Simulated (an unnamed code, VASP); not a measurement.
SnSe2 in VASP and in the unnamed code

```
CELL_PARAMETERS angstrom
3.81100 0.00000 0.00000
-1.90550 3.67172 0.00000
0.00000 0.00000 6.13700
ATOMIC_POSITIONS crystal
Sn 0.00000 0.00000 0.00000
Se 0.33333 0.66667 0.25000
Se 0.66667 0.33333 0.75000
```

Change from the starting cell: strain +0.1125 x Voigt [0, 1, 0, 0, 0, 0], atoms carried along.

Alike in both runs: task single point; functional LDA; k mesh 9 × 9 × 6; occupations gaussian, width 0.05 eV; no spin polarisation.

|  | VASP | unnamed code |
| --- | --- | --- |
| version | VASP 6.6.1 | unnamed code |
| potentials or method | VASP PAW LDA potentials, release 64 (Sn_d, Se) | scalar-relativistic, plane waves, PAW |
| plane-wave cutoff (eV) | 520 | 420 |
| valence electrons in the cell | 26 | 46 |

```csv
,VASP,unnamed code,unnamed code less VASP
gap on the k mesh at the Fermi level (eV),0.04,0.03,-0.011
least direct gap on the mesh (eV),0.04,0.03,-0.011
pressure (GPa),-5.1,-5.2,-0.10
"traceless stress, the component that is largest in VASP (GPa)",-4.20,-4.19,+0.017
rms of the force components (eV/Å),0.078,0.085,+0.0074
```

LDA's correlation is that of Perdew and Zunger in VASP and of Perdew and Wang (1992) in the unnamed code. Atom by atom the forces differ by 0.008 eV/Å (rms over components). VASP's potentials hold 26 valence electrons a cell and the unnamed code's 46, so a difference there can come from the potentials and not from the codes.
